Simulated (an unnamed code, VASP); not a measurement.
# ScGa2As3: VASP beside the unnamed code

INCAR

```
SYSTEM = ScGa2As3
PREC = Accurate
ENCUT = 600
EDIFF = 1E-6
ISMEAR = 0
SIGMA = 0.2
LREAL = .False.
LASPH = .True.
NELM = 80
ALGO = Normal
ISIF = 3
LWAVE = .False.
LCHARG = .False.
GGA = PE
IBRION = 2
NSW = 36
EDIFFG = -0.08
```

KPOINTS

```
regular mesh
0
Gamma
  3 3 3
  0 0 0
```

Contents of POSCAR:

```
ScGa2As3
1.0
    5.7750000000     -3.3350000000      0.0000000000
    5.7750000000      3.3350000000      0.0000000000
    0.0000000000      0.0000000000      6.2900000000
Sc Ga As
2 4 6
Direct
    0.8333000000      0.1667000000      0.5000000000
    0.1667000000      0.8333000000      0.0000000000
    0.1666000000      0.5000000000      0.5000000000
    0.5000000000      0.8334000000      0.5000000000
    0.5000000000      0.1666000000      0.0000000000
    0.8334000000      0.5000000000      0.0000000000
    0.8334000000      0.5000000000      0.6150000000
    0.5000000000      0.1666000000      0.6150000000
    0.1667000000      0.8333000000      0.6250000000
    0.5000000000      0.8334000000      0.1150000000
    0.1666000000      0.5000000000      0.1150000000
    0.8333000000      0.1667000000      0.1250000000
```

Input for the unnamed code:

```yaml
crystal:
  lattice:
    - [5.775, -3.335, 0.0]
    - [5.775, 3.335, 0.0]
    - [0.0, 0.0, 6.29]
  atoms:
    - { symbol: Sc, position: [0.8333, 0.1667, 0.5] }
    - { symbol: Sc, position: [0.1667, 0.8333, 0.0] }
    - { symbol: Ga, position: [0.1666, 0.5, 0.5] }
    - { symbol: Ga, position: [0.5, 0.8334, 0.5] }
    - { symbol: Ga, position: [0.5, 0.1666, 0.0] }
    - { symbol: Ga, position: [0.8334, 0.5, 0.0] }
    - { symbol: As, position: [0.8334, 0.5, 0.615] }
    - { symbol: As, position: [0.5, 0.1666, 0.615] }
    - { symbol: As, position: [0.1667, 0.8333, 0.625] }
    - { symbol: As, position: [0.5, 0.8334, 0.115] }
    - { symbol: As, position: [0.1666, 0.5, 0.115] }
    - { symbol: As, position: [0.8333, 0.1667, 0.125] }
basis:
  ecutwfc: 420
kpoints:
  mp_grid: { grid: [3, 3, 3] }
hamiltonian:
  xc: pbe
scf:
  occupations: { method: gaussian, width: 0.2 }
  lower_state_search: "off"
output:
  forces: true
  stress: true
  eigenvalues: true
relax:
  adjacent_minimum: "off"
  f_tol: 0.08
  max_steps: 16
  cell: { stress_tol: 0.8 }
```

Alike in both runs: task relaxation of cell and atoms; functional PBE; k mesh 3 × 3 × 3; occupations gaussian, width 0.2 eV; no spin polarisation.

```csv
,VASP,unnamed code
version,VASP 6.6.1,unnamed code
potentials or method,"VASP PAW PBE potentials, release 64 (Sc_sv, Ga_d, As), cutoff 600 eV","scalar-relativistic, plane waves, PAW"
valence electrons in the cell,104,164
```

```csv
,VASP,unnamed code,unnamed code less VASP
"gap on the k mesh at the Fermi level, each at its own relaxed structure (eV)",1.40,1.38,-0.021
relaxed volume (Å³/atom),25.51,25.27,-0.237
relaxed length of the cell vector where the two differ most in proportion (Å),6.691,6.659,-0.0316
```

VASP's potentials hold 104 valence electrons a cell and the unnamed code's 164, so a difference there can come from the potentials and not from the codes.

Noted on VASP's run: the volume moved by over 15 %.

How long it took:

|  | VASP | unnamed code |
| --- | --- | --- |
| wall time | not given | 104 s |
| run on | 1 core | 1 thread |
| processor | AMD EPYC 9R45 (Zen 5) | Intel Xeon Platinum 8488C (Sapphire Rapids) |
| launch command | `mpirun -np 1 vasp_std > vasp.out` | `dft run input.yaml --threads 1 --pin off --max-ram 2560MiB --backend cpu --events-out ev --progress --plain --runs-dir out` |

Each run was timed once on a host shared with other jobs, which can slow it. The unnamed code's time covers its whole relaxation, of 5 steps. The unnamed code was a development build. These times show the scale of the cost.
